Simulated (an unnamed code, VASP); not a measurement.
GaP: VASP beside the unnamed code

The input INCAR:

```
ALGO = Normal
DIPOL = 0.5 0.5 0.500
EDIFF = 1E-6
ENCUT = 520
GGA = PE
IDIPOL = 3
ISIF = 2
ISMEAR = -1
LASPH = True
LCHARG = True
LDIPOL = True
LELF = True
LREAL = False
LVACPOTAV = True
LVHAR = True
LWAVE = False
NBANDS = 16
NELM = 100
PREC = Accurate
SIGMA = 0.02
```

Contents of KPOINTS:

```
k-points
0
Gamma
  8 6 1
```

File POSCAR:

```
GaP
1.0
    3.8933171705      0.0000000000      0.0000000000
    0.0000000000      5.5059819451      0.0000000000
    0.0000000000      0.0000000000     16.0000000000
Ga P
1 1
Direct
    0.2500000000      0.1250000000      0.5000000000
    0.7500000000      0.8750000000      0.5000000000
```

Input for the unnamed code:

```yaml
crystal:
  lattice:
    - [3.8933171705, 0.0, 0.0]
    - [0.0, 5.5059819451, 0.0]
    - [0.0, 0.0, 16.0]
  atoms:
    - { symbol: Ga, position: [0.25, 0.125, 0.5] }
    - { symbol: P, position: [0.75, 0.875, 0.5] }
kpoints:
  mp_grid: { grid: [8, 6, 1] }
scf:
  occupations: { method: fermi_dirac, width: 0.02 }
hamiltonian:
  xc: pbe
  pseudopotentials: { kind: all_electron, lapw: { basis_error: 0.001 } }
output:
  forces: true
  stress: true
  eigenvalues: true
  populations: true
  dos: { projected: true, de: 0.2, e_range: [-14, 8] }
efield:
  axis: 3
  amplitude: 0
  dipole_correction: true
```

Alike in both runs: task single point; functional PBE; k mesh 8 × 6 × 1; occupations fermi-dirac, width 0.02 eV; no spin polarisation.

|  | VASP | unnamed code |
| --- | --- | --- |
| version | VASP 6.6.1 | unnamed code |
| potentials or method | VASP PAW PBE potentials, release 64 (Ga_d, P), cutoff 520 eV | all-electron LAPW, scalar-relativistic |

```csv
,VASP,unnamed code,unnamed code less VASP
rms of the force components (eV/Å),1.029,1.028,-0.0007
```

Atom by atom the forces differ by 0.001 eV/Å (rms over components). The unnamed code ran all-electron here, and VASP with PAW potentials.

Run times:

|  | VASP | unnamed code |
| --- | --- | --- |
| wall time | not given | 42 s |
| run on | 1 core | 1 thread |
| processor | AMD EPYC 7R13 (Zen 3) | Intel Xeon Platinum 8488C (Sapphire Rapids) |
| launch command | `mpirun -np 1 vasp_std > vasp.out` | `dft run input.yaml --threads 1 --pin off --max-ram 3584MiB --backend cpu --events-out ev --progress --plain --runs-dir out` |

Each run was timed once on a shared host, so it is rough. A run may also have computed things that aren't shown. The unnamed code was a development build. These times show the scale of the cost.
